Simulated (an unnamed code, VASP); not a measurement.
**Hf7S in VASP and in the unnamed code**

```xyz
8
Lattice="3.2573 0.0000 0.0000 -1.6287 2.8209 0.0000 0.0000 0.0000 18.8199" Properties=species:S:1:pos:R:3 pbc="T T T"
Hf    0.0000    0.0000    9.4100
Hf    0.0000    1.8806    6.8617
Hf    1.6287    0.9403   11.9583
Hf    0.0000    1.8806   14.5412
Hf    1.6287    0.9403   16.9849
Hf    0.0000    1.8806    1.8350
Hf    1.6287    0.9403    4.2787
S     0.0000    0.0000    0.0000
```

Alike in both runs: functional PBE; k mesh 6 × 6 × 1; occupations gaussian, width 0.2 eV; no spin polarisation.

The unnamed code relaxed the structure, and its values are those at the end. VASP's run is a single point on that final structure, the one shown.

|  | VASP | unnamed code |
| --- | --- | --- |
| version | VASP 6.6.1 | unnamed code |
| potentials or method | VASP PAW PBE potentials, release 64 (Hf_pv, S) | scalar-relativistic, plane waves, PAW |
| plane-wave cutoff (eV) | 520 | 420 |
| valence electrons in the cell | 76 | 188 |

VASP gave:

```
gap on the k mesh at the Fermi level (eV) : none
pressure (GPa)                            : -0.6
rms of the force components (eV/Å)        : 0.023
```

Which values does the unnamed code return?

gap on the k mesh at the Fermi level (eV): none; pressure (GPa): 0.0; rms of the force components (eV/Å): 0.018.

A gap of «none» marks a metal or a gap that the smearing closes. With one functional, cell and mesh, what is left measures potentials, basis and numerics. VASP's potentials hold 76 valence electrons a cell and the unnamed code's 188, so a difference there can come from the potentials and not from the codes.

The k mesh is coarse, so the values compare programs but aren't converged. Neither program's run includes spin-orbit coupling.

Time and hardware:

|  | VASP | unnamed code |
| --- | --- | --- |
| wall time | not given | 34 s |
| run on | 1 core | 1 thread |
| processor | Intel Xeon Platinum 8488C (Sapphire Rapids) | Intel Xeon 6975P-C (Granite Rapids) |
| launch command | `mpirun -np 1 vasp_std > vasp.out` | `dft run input.yaml --threads 1 --pin off --max-ram 2560MiB --backend cpu --events-out ev --progress --plain --runs-dir out` |

Each run was timed once on a shared host, so it is rough. The unnamed code's time covers its whole relaxation, of 5 steps. The unnamed code was a development build. These times show the scale of the cost.
